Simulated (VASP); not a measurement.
# K4F5 in VASP: relaxation of the atoms with r2SCAN

Aim: the relaxation of the atoms of K4F5 with r2SCAN.

Program: VASP 6.6.1. These are calculated values, not measurements. Logs are shortened: lines on timing, memory, paths and dates and some standing lists are left out, and cuts for length are marked.

## (1) The cell of the first run

The cell holds a slab with vacuum, 9 atoms: a = 3.760 Å, b = 3.760 Å, c = 27.280 Å, α = 90.00°, β = 90.00°, γ = 120.00°.

## (2) Relaxation of the atoms, r2SCAN

POSCAR reads:

```
K4F5
1.0
    3.7600372756      0.0000000000      0.0000000000
   -1.8800186378      3.2562877999      0.0000000000
    0.0000000000      0.0000000000     27.2802303188
F K
5 4
Direct
    0.3333333333      0.6666666667      0.2749243651
    0.0000000000      0.0000000000      0.3874621825
    0.6666666667      0.3333333333      0.5000000000
    0.3333333333      0.6666666667      0.6125378175
    0.0000000000      0.0000000000      0.7250756349
    0.6666666667      0.3333333333      0.3311932738
    0.3333333333      0.6666666667      0.4437310913
    0.0000000000      0.0000000000      0.5562689087
    0.6666666667      0.3333333333      0.6688067262
```

INCAR.step1 reads:

```
PREC = Accurate
ENCUT = 520
ISMEAR = 0
SIGMA = 0.05
LREAL = False
LASPH = True
NELM = 100
LDIPOL = True
IDIPOL = 3
DIPOL = 0.5 0.5 0.500
GGA = PE
ALGO = Normal
EDIFF = 1E-4
LWAVE = True
LCHARG = False
KPAR = 4
```

INCAR.step2 reads:

```
PREC = Accurate
ENCUT = 520
EDIFF = 1E-7
ISMEAR = 0
SIGMA = 0.05
LREAL = False
LASPH = True
NELM = 100
ALGO = Normal
ISIF = 2
LWAVE = False
LCHARG = False
LDIPOL = True
IDIPOL = 3
DIPOL = 0.5 0.5 0.500
METAGGA = R2SCAN
LMIXTAU = True
IBRION = 2
NSW = 80
EDIFFG = -0.02
ISTART = 1
KPAR = 4
```

KPOINTS reads:

```
Automatic mesh
0
Gamma
  9 9 1
```

Potentials or basis: VASP PAW PBE potentials, release 64 (F, K_sv).

The run is started by

```bash
cat potpaw_PBE.64/F/POTCAR potpaw_PBE.64/K_sv/POTCAR > POTCAR
cp INCAR.step1 INCAR
mpirun -np 4 vasp_std > vasp.out
cp INCAR.step2 INCAR
mpirun -np 4 vasp_std > vasp.out
```

OUTCAR:

```text
PREC = Accurate
   ENCUT = 520
   EDIFF = 1E-7
   ISMEAR = 0
   LREAL = False
   LASPH = True
   NELM = 100
   ISIF = 2
   METAGGA = R2SCAN
   IBRION = 2
   NSW = 80
   EDIFFG = -0.02
   ISTART = 1

 ion  position               nearest neighbor table
   1  0.333  0.667  0.275-   6 2.66   6 2.66   6 2.66
   2  0.000  0.000  0.387-   6 2.66   6 2.66   6 2.66   7 2.66   7 2.66   7 2.66
   3  0.667  0.333  0.500-   8 2.66   7 2.66   7 2.66   8 2.66   8 2.66   7 2.66
   4  0.333  0.667  0.613-   9 2.66   9 2.66   9 2.66   8 2.66   8 2.66   8 2.66
   5  0.000  0.000  0.725-   9 2.66   9 2.66   9 2.66
   6  0.667  0.333  0.331-   1 2.66   2 2.66   1 2.66   2 2.66   2 2.66   1 2.66   7 3.76   7 3.76
                             7 3.76
   7  0.333  0.667  0.444-   3 2.66   3 2.66   3 2.66   2 2.66   2 2.66   2 2.66   8 3.76   8 3.76
                             8 3.76   6 3.76   6 3.76   6 3.76
   8  0.000  0.000  0.556-   3 2.66   3 2.66   3 2.66   4 2.66   4 2.66   4 2.66   7 3.76   7 3.76
                             7 3.76   9 3.76   9 3.76   9 3.76
   9  0.667  0.333  0.669-   5 2.66   4 2.66   4 2.66   5 2.66   5 2.66   4 2.66   8 3.76   8 3.76
                             8 3.76

  LATTYP: Found a hexagonal cell.
 ALAT       =     3.7600372756
 C/A-ratio  =     7.2553084768

  Lattice vectors:

 A1 = (   3.7600372756,   0.0000000000,   0.0000000000)
 A2 = (  -1.8800186378,   3.2562877999,   0.0000000000)
 A3 = (   0.0000000000,   0.0000000000,  27.2802303188)

Analysis of symmetry for initial positions (statically):
=====================================================================
 Subroutine PRICEL returns:
 Original cell was already a primitive cell.

 Routine SETGRP: Setting up the symmetry group for a
 hexagonal supercell.

 Subroutine GETGRP returns: Found 12 space group operations
 (whereof  6 operations were pure point group operations)
 out of a pool of 24 trial point group operations.

The static configuration has the point symmetry C_3v.
 The point group associated with its full space group is D_3d.

Analysis of symmetry for dynamics (positions and initial velocities):
=====================================================================
 Subroutine PRICEL returns:
 Original cell was already a primitive cell.

 Routine SETGRP: Setting up the symmetry group for a
 hexagonal supercell.

 Subroutine GETGRP returns: Found 12 space group operations
 (whereof  6 operations were pure point group operations)
 out of a pool of 24 trial point group operations.

The dynamic configuration has the point symmetry C_3v.
 The point group associated with its full space group is D_3d.

 Subroutine INISYM returns: Found 12 space group operations
 (whereof  6 operations are pure point group operations),
 and found     1 'primitive' translations

----------------------------------------------------------------------------------------

                                     Primitive cell

  volume of cell :     334.0127

  direct lattice vectors                    reciprocal lattice vectors
     3.760037276  0.000000000  0.000000000     0.265954810  0.153549081  0.000000000
    -1.880018638  3.256287800  0.000000000     0.000000000  0.307098163  0.000000000
     0.000000000  0.000000000 27.280230319     0.000000000  0.000000000  0.036656582

  length of vectors
     3.760037276  3.760037276 27.280230319     0.307098163  0.307098163  0.036656582

  position of ions in fractional coordinates (direct lattice)
     0.333333333  0.666666667  0.274924365
     0.000000000  0.000000000  0.387462183
     0.666666667  0.333333333  0.500000000
     0.333333333  0.666666667  0.612537817
     0.000000000  0.000000000  0.725075635
     0.666666667  0.333333333  0.331193274
     0.333333333  0.666666667  0.443731091
     0.000000000  0.000000000  0.556268909
     0.666666667  0.333333333  0.668806726

  ion indices of the primitive-cell ions
   primitive index   ion index
                 1           1
                 2           2
                 3           3
                 4           4
                 5           5
                 6           6
                 7           7
[... 34 lines left out ...]
  0.333333 -0.000000  0.000000      6.000000
  0.444444  0.000000  0.000000      6.000000
  0.111111  0.111111  0.000000      6.000000
  0.222222  0.111111  0.000000     12.000000
  0.333333  0.111111  0.000000     12.000000
  0.444444  0.111111  0.000000      6.000000
  0.222222  0.222222  0.000000      6.000000
  0.333333  0.222222  0.000000     12.000000
  0.333333  0.333333  0.000000      2.000000
   k-points           NKPTS =     12   k-points in BZ     NKDIM =     12   number of bands    NBANDS=     42
   number of dos      NEDOS =    301   number of ions     NIONS =      9
   total plane-waves  NPLWV = 164640
   dimension x,y,z NGX =    28 NGY =   28 NGZ =  210
   dimension x,y,z NGXF=    56 NGYF=   56 NGZF=  420
   ions per type =               5   4
   NGX,Y,Z   is equivalent  to a cutoff of  12.38, 12.38, 12.80 a.u.
   NGXF,Y,Z  is equivalent  to a cutoff of  24.76, 24.76, 25.59 a.u.
 SYSTEM =  unknown system
   PREC   = accura    normal or accurate (medium, high low for compatibility)
   ISTART =      1    job   : 0-new  1-cont  2-samecut
   ICHARG =      0    charge: 1-file 2-atom 10-const
   ISPIN  =      1    spin polarized calculation?
   LNONCOLLINEAR =      F non collinear calculations
   LSORBIT =      F    spin-orbit coupling
   LASPH  =      T    aspherical Exc in radial PAW
   ENCUT  =  520.0 eV  38.22 Ry    6.18 a.u.   6.99  6.99 50.72*2*pi/ulx,y,z
   NELM   =    100;   NELMIN=  2; NELMDL=  0     # of ELM steps
   EDIFF  = 0.1E-06   stopping-criterion for ELM
   LREAL  =      F    real-space projection
   EDIFFG = -.2E-01   stopping-criterion for IOM
   NSW    =     80    number of steps for IOM
   IBRION =      2    ionic relax: 0-MD 1-quasi-New 2-CG
   NFREE  =      1    steps in history (QN), initial steepest desc. (CG)
   ISIF   =      2    stress and relaxation
   ISYM   =      2    0-nonsym 1-usesym 2-fastsym
   POTIM  = 0.5000    time-step for ionic-motion
   TEBEG  =    0.0;   TEEND  =   0.0 temperature during run
   PSTRESS=    0.0 pullay stress
   NELECT =      71.0000    total number of electrons
   NUPDOWN=      -1.0000    fix difference up-down
   EMIN   =  10.00;   EMAX   =-10.00  energy-range for DOS
   EFERMI =   0.00;   METHOD = LEGACY
   ISMEAR =     0;   SIGMA  =   0.05  broadening in eV -4-tet -1-fermi 0-gaus
   EFERMI_NEDOS =   21; number of points for ismear=-14 and -15
   IALGO  =     38    algorithm
   IMIX   =      4    mixing-type and parameters
     AMIX     =   0.40;   BMIX     =  1.00
     AMIX_MAG =   1.60;   BMIX_MAG =  1.00
  volume/ion in A,a.u.               =      37.11       250.45
  Fermi-wavevector in a.u.,A,eV,Ry     =   0.977027  1.846314 12.987877  0.954582
  Thomas-Fermi vector in A             =   2.107692
   LORBIT       =      0    0 simple, 1 ext, 2 COOP (PROOUT), +10 PAW based schemes
   METAGGA = R2SCAN    functional components
   LHFCALC =     F    Hartree Fock is set to
   AEXX    =    0.0000 exact exchange contribution
   IVDW    =     0    specifies the selected vdW correction
   LEPSILON=     F    determine dielectric tensor
   LRPA    =     F    only Hartree local field effects (RPA)
 conjugate gradient relaxation of ions
 non-spin polarized calculation
 Gauss-broadening in eV      SIGMA  =   0.05
  energy-cutoff  :      520.00
  volume of cell :      334.01
 maximum number of plane-waves:      9033
 NGX is ok and might be reduce to    28

--------------------------------------- Ionic step        1  -------------------------------------------

 number of electron      71.0000007 magnetization

 Free energy of the ion-electron system (eV)
  ---------------------------------------------------
  ext. energy  EPLUGINS =         0.00000000
  ---------------------------------------------------
  free energy    TOTEN  =       -61.35628345 eV

  energy without entropy =      -61.30629742  energy(sigma->0) =      -61.33129043

------------------------ aborting loop because EDIFF is reached ----------------------------------------

  FORCE on cell =-STRESS in cart. coord.  units (eV):
  Direction    XX          YY          ZZ          XY          YZ          ZX
  --------------------------------------------------------------------------------------
  -------------------------------------------------------------------------------------
  Total        0.4296390      0.4296390     -1.4609178     -0.0000000      0.0000000      0.0000000
  in kB        2.0608733      2.0608733     -7.0076662     -0.0000000      0.0000000      0.0000000
  external PRESSURE =      -0.9619732 kB  Pullay stress =       0.0000000 kB
[... 110 lines left out ...]
  FREE ENERGIE OF THE ION-ELECTRON SYSTEM (eV)
  ---------------------------------------------------
  free  energy   TOTEN  =       -61.5368229816 eV

  energy  without entropy=      -61.4818627207  energy(sigma->0) =      -61.50934285

 vacuum level on the upper side and lower side of the slab       (xc-potential included)        -0.011        -0.013

[... ionic steps 4 to 8 ...]

--------------------------------------- Ionic step        9  -------------------------------------------

 number of electron      71.0000008 magnetization

------------------------ aborting loop because EDIFF is reached ----------------------------------------
[... 81 lines left out ...]
--------------------------------------- Ionic step       11  -------------------------------------------

 number of electron      71.0000007 magnetization

 dipolmoment           0.000000      0.000000      0.000006 electrons x Angstroem

 Free energy of the ion-electron system (eV)
  ---------------------------------------------------
  ext. energy  EPLUGINS =         0.00000000
  ---------------------------------------------------
  free energy    TOTEN  =       -61.57032320 eV

  energy without entropy =      -61.51468920  energy(sigma->0) =      -61.54250620

 E-fermi :  -7.0885     XC(G=0):  -4.6294

 val. band max:       -7.1055752516   @ k =   0.0000   0.0000   0.0000
 cond. band min:       0.2224122259   @ k =   0.0000   0.0000   0.0000
 fundamental gap:      7.3279874775
 Fermi energy:        -7.0885061064

 k-point     1 :       0.0000    0.0000    0.0000
  band No.  band energies     occupation
      1     -34.1160      2.00000
      2     -34.0730      2.00000
      3     -33.4368      2.00000
      4     -33.4367      2.00000
      5     -27.0588      2.00000
      6     -27.0398      2.00000
[... 529 lines left out ...]
     41       4.0258      0.00000
     42       4.0258      0.00000

------------------------ aborting loop because EDIFF is reached ----------------------------------------

 vacuum level on the upper side and lower side of the slab       (xc-potential included)         0.005         0.005

  FORCE on cell =-STRESS in cart. coord.  units (eV):
  Direction    XX          YY          ZZ          XY          YZ          ZX
  --------------------------------------------------------------------------------------
  -------------------------------------------------------------------------------------
  Total        1.8560170      1.8560170     -0.6530041      0.0000000      0.0000000     -0.0000000
  in kB        8.9028602      8.9028602     -3.1323012      0.0000000      0.0000000     -0.0000000
  external PRESSURE =       4.8911398 kB  Pullay stress =       0.0000000 kB
[... 24 lines left out ...]
  FREE ENERGIE OF THE ION-ELECTRON SYSTEM (eV)
  ---------------------------------------------------
  free  energy   TOTEN  =       -61.5703232003 eV

  energy  without entropy=      -61.5146891999  energy(sigma->0) =      -61.54250620

 reached required accuracy - stopping structural energy minimisation

 vacuum level on the upper side and lower side of the slab         3.218         3.217
```

Wall time 80 min (4 MPI ranks of Intel Xeon Platinum 8488C (Sapphire Rapids), shared host); peak memory 0.58 GiB.

What came out:

- Free energy: -61.5703 eV
- Energy gained by relaxing: 23.8 meV/atom
- Ionic steps: 11
- Largest force after relaxing: 0.018 eV/Å
- Band gap on the k mesh: zero (an odd number of electrons rules out a gap without spin polarisation)

Forces on the atoms (eV/Å):
```
F    0.000  0.000  0.018
F    0.000  0.000  0.014
F    0.000  0.000  0.000
F    0.000  0.000 -0.014
F    0.000  0.000 -0.018
K    0.000  0.000  0.001
K    0.000  0.000  0.008
K    0.000  0.000 -0.008
K    0.000  0.000 -0.001
```

The path:
```tsv
step	energy change (eV)	largest force (eV/Å)	pressure (GPa)
1	0.0000	0.6317	-0.10
2	-0.0609	0.5217	-0.05
3	-0.1805	0.2488	0.18
4	-0.1141	0.4908	1.05
5	-0.2049	0.0814	0.42
6	-0.2049	0.0786	0.43
7	-0.2082	0.0622	0.45
8	-0.2132	0.0464	0.51
9	-0.2133	0.0449	0.52
10	-0.2138	0.0239	0.50
11	-0.2140	0.0177	0.49
```

Final structure:
```
F K
1.0
     3.76004    0.00000    0.00000
    -1.88002    3.25629    0.00000
     0.00000    0.00000   27.28023
F K
5 4
Cartesian
  0.0000 2.1709 7.6904
  0.0000 0.0000 10.5724
  1.8800 1.0854 13.6401
  0.0000 2.1709 16.7078
  0.0000 0.0000 19.5899
  1.8800 1.0854 8.8775
  0.0000 2.1709 12.0658
  0.0000 0.0000 15.2144
  1.8800 1.0854 18.4027
```

Caveat: the PAW data sets were made with another functional, which shifts forces and pressure a little; an odd number of electrons without spin polarisation forces a metal; a magnetic or distorted state may lie lower.

The gap in the log of VASP goes by the Fermi energy; the results here count the filled bands.